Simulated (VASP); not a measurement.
**Be: relaxation of shape and atoms at fixed volume with PBE+D3(BJ)**

Crystal: Be.

```
Be
1.0
     2.19187    0.00000    0.00000
    -1.09594    1.89822    0.00000
     0.00000    0.00000    3.46440
Be
2
Direct
  0.33333 0.66667 0.25000
  0.66667 0.33333 0.75000
```

| Quantity | Value |
| --- | --- |
| Program | VASP 6.6.1 |
| Task | relaxation of shape and atoms at fixed volume |
| Functional | PBE |
| Dispersion | D3(BJ) |
| Potentials or basis | VASP PAW PBE potentials, release 64 (Be) |
| Cutoff | 600 eV |
| k mesh | 21 × 21 × 12 |
| Occupations | gaussian, width 0.1 eV |
| Spin | no spin polarisation |
| Dipole correction | no |
| Further INCAR settings | ALGO = Normal; EDIFF = 1e-07; IBRION = 2; EDIFFG = -0.01; NSW = 50; ISIF = 4 |

The energy gained by relaxing is 0.0 meV/atom, the ionic steps are 2 and the pressure after relaxing is 4.5 GPa. The band gap on the k mesh is zero (bands 2 and 3 overlap by 2.18 eV). The dispersion energy per atom is -0.391 eV.

Final structure:
```cif
data_structure
_symmetry_space_group_name_H-M 'P 1'
_symmetry_Int_Tables_number 1
_cell_length_a 2.1909
_cell_length_b 2.1909
_cell_length_c 3.4674
_cell_angle_alpha 90.000
_cell_angle_beta 90.000
_cell_angle_gamma 120.000
_cell_volume 14.41
loop_
_atom_site_label
_atom_site_type_symbol
_atom_site_fract_x
_atom_site_fract_y
_atom_site_fract_z
_atom_site_occupancy
Be1 Be 0.33333 0.66667 0.25000 1
Be2 Be 0.66667 0.33333 0.75000 1
```

Levels at points of the mesh, in eV from the Fermi level:
```
           k point  band 1  band 2  band 3  band 4  band 5  band 6
(0.00, 0.00, 0.00)  -11.91   -4.88    1.30   17.26   17.26   20.27
(0.00, 0.00, 0.50)   -9.69   -9.69   11.30   11.30   19.02   19.02
```

Run time: 32 s on 1 thread of Intel(R) Xeon(R) Processor (Emerald Rapids), on a shared host, peak memory 0.16 GiB.
